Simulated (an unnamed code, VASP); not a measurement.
**MgO: VASP beside the unnamed code**

```
Mg O
1.0
     3.50381    0.00000    0.00000
    -1.75190    3.01929    0.00000
     0.00000    0.00000    4.17804
Mg O
2 2
Direct
  0.66667 0.33333 0.75000
  0.33333 0.66667 0.25000
  0.66667 0.33333 0.25000
  0.33333 0.66667 0.75000
```

Change from the starting cell: strain +0.0050 x Voigt [1, 0, 0, 0, 0, 0], atoms carried along.

Alike in both runs: task single point; functional LDA; k mesh 6 × 6 × 6; occupations gaussian, width 0.05 eV; no spin polarisation.

|  | VASP | unnamed code |
| --- | --- | --- |
| version | VASP 6.6.1 | unnamed code |
| potentials or method | VASP PAW LDA potentials, release 64 (Mg_sv, O) | scalar-relativistic, plane waves, PAW |
| plane-wave cutoff (eV) | 840 | 420 |
| valence electrons in the cell | 32 | 32 |

```tsv
	VASP	unnamed code	unnamed code less VASP
gap on the k mesh at the Fermi level (eV)	3.32	3.32	-0.004
least direct gap on the mesh (eV)	3.32	3.32	-0.004
pressure (GPa)	-4.1	-4.6	-0.47
traceless stress, the component that is largest in VASP (GPa)	-0.48	-0.46	+0.020
rms of the force components (eV/Å)	0.022	0.021	-0.0008
```

LDA's correlation is that of Perdew and Zunger in VASP and of Perdew and Wang (1992) in the unnamed code. Atom by atom the forces differ by 0.001 eV/Å (rms over components).

How long it took:

|  | VASP | unnamed code |
| --- | --- | --- |
| wall time | not given | 2.8 s |
| run on | 1 core | 1 thread |
| processor | AMD EPYC 7R13 (Zen 3) | AMD EPYC (Zen 3) |
| launch command | `mpirun -np 1 vasp_std > vasp.out` | `dft run input.yaml --threads 1 --pin off --max-ram 2560MiB --backend cpu --events-out ev --progress --plain --runs-dir out` |

Each run was timed once on a shared host, so it is rough. A time includes anything else that the run computed. The unnamed code was a development build. These times show the scale of the cost.
